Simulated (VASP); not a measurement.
A run of VASP 6.6.1:

File POSCAR:

```
TiAl3
1.0
   -1.9111067713      1.9111067713      4.2806687947
    1.9111067713     -1.9111067713      4.2806687947
    1.9111067713      1.9111067713     -4.2806687947
Ti Al
1 3
Direct
    0.0000000000      0.0000000000      0.0000000000
    0.5000000000      0.5000000000      0.0000000000
    0.7500000000      0.2500000000      0.5000000000
    0.2500000000      0.7500000000      0.5000000000
```

The input INCAR.step1:

```
SYSTEM = TiAl3
PREC = Accurate
ENCUT = 550
ISMEAR = 0
SIGMA = 0.1
LREAL = .False.
LASPH = .True.
NELM = 120
NBANDS = 18
GGA = PE
ALGO = Normal
EDIFF = 1E-5
LWAVE = .True.
LCHARG = .False.
GGA_COMPAT = .False.
```

Contents of INCAR.step2:

```
SYSTEM = TiAl3
PREC = Accurate
ENCUT = 550
EDIFF = 1E-6
ISMEAR = 0
SIGMA = 0.1
LREAL = .False.
LASPH = .True.
NELM = 120
ALGO = Normal
ISIF = 2
LWAVE = .False.
LCHARG = .True.
METAGGA = R2SCAN
LMIXTAU = .True.
LUSE_VDW = .True.
IVDW_NL = 2
BPARAM = 11.95
CPARAM = 0.0093
LELF = .True.
LVHAR = .True.
NBANDS = 18
ISTART = 1
GGA_COMPAT = .False.
```

Contents of KPOINTS:

```
Automatic mesh
0
Gamma
  6 6 6
  0 0 0
```

Potentials or basis: VASP PAW PBE potentials, release 64 (Ti_sv, Al).

The run is started by

```bash
$ cat potpaw_PBE.64/Ti_sv/POTCAR potpaw_PBE.64/Al/POTCAR > POTCAR
$ cp INCAR.step1 INCAR
$ mpirun -np 1 vasp_std > vasp.out
$ cp INCAR.step2 INCAR
$ mpirun -np 1 vasp_std > vasp.out
```

Hardware: 1 thread of Intel Xeon 8481C, on a shared host.

Q: How long does it take, and how much memory?

A: Run time: 5.4 min on 1 thread of Intel Xeon 8481C (shared host), peak memory 0.51 GiB. Counts: k points 30.
